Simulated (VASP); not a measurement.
## ZnS: single point with PBE

**Experimental background.**

From “Electronic, vibrational, and thermodynamic properties of ZnS (zincblende and rocksalt structure)”, 2009, arxiv:0911.5022, for a bulk crystal of ZnS at 19 K: band gap 3.85 eV (direct).

ZnS:

```xyz
2
Lattice="0.0000 2.7218 2.7218 2.7218 0.0000 2.7218 2.7218 2.7218 0.0000" Properties=species:S:1:pos:R:3 pbc="T T T"
Zn    1.3609    1.3609    1.3609
S     0.0000    0.0000    0.0000
```

* Program: VASP 6.6.1
* Task: single point
* Functional: PBE
* Potentials or basis: VASP PAW PBE potentials, release 64 (Zn, S)
* Cutoff: 500 eV
* k mesh: 8 × 8 × 8
* Occupations: gaussian, width 0.02 eV
* Spin: no spin polarisation

- Pressure: 0.1 GPa
- Band gap on the k mesh: 2.02 eV

Levels at points of the mesh, in eV from the valence-band top:
| k point | band 6 | band 7 | band 8 | band 9 | band 10 | band 11 | band 12 | band 13 |
| --- | --- | --- | --- | --- | --- | --- | --- | --- |
| (0.00, 0.00, 0.00) | -5.78 | 0.00 | 0.00 | 0.00 | 2.02 | 6.41 | 6.41 | 6.41 |
| (0.50, 0.00, 0.00) | -5.59 | -5.15 | -0.83 | -0.83 | 3.27 | 6.94 | 6.94 | 8.79 |
| (0.50, 0.50, 0.00) | -5.57 | -4.47 | -2.14 | -2.14 | 3.46 | 4.07 | 10.83 | 11.82 |

Wall time 16 s on 1 thread of Intel Xeon 8481C, with other jobs on the host, peak memory 0.16 GiB.

A measured gap of ZnS is 3.85 eV (direct; 19 K; quoted in “Electronic, vibrational, and thermodynamic properties of ZnS (zincblende and rocksalt structure)”, 2009, arxiv:0911.5022); the calculated 2.02 eV misses it by -1.83 eV. The value is that of PBE, without temperature or zero-point motion. Semilocal functionals fall short of measured gaps as a rule.
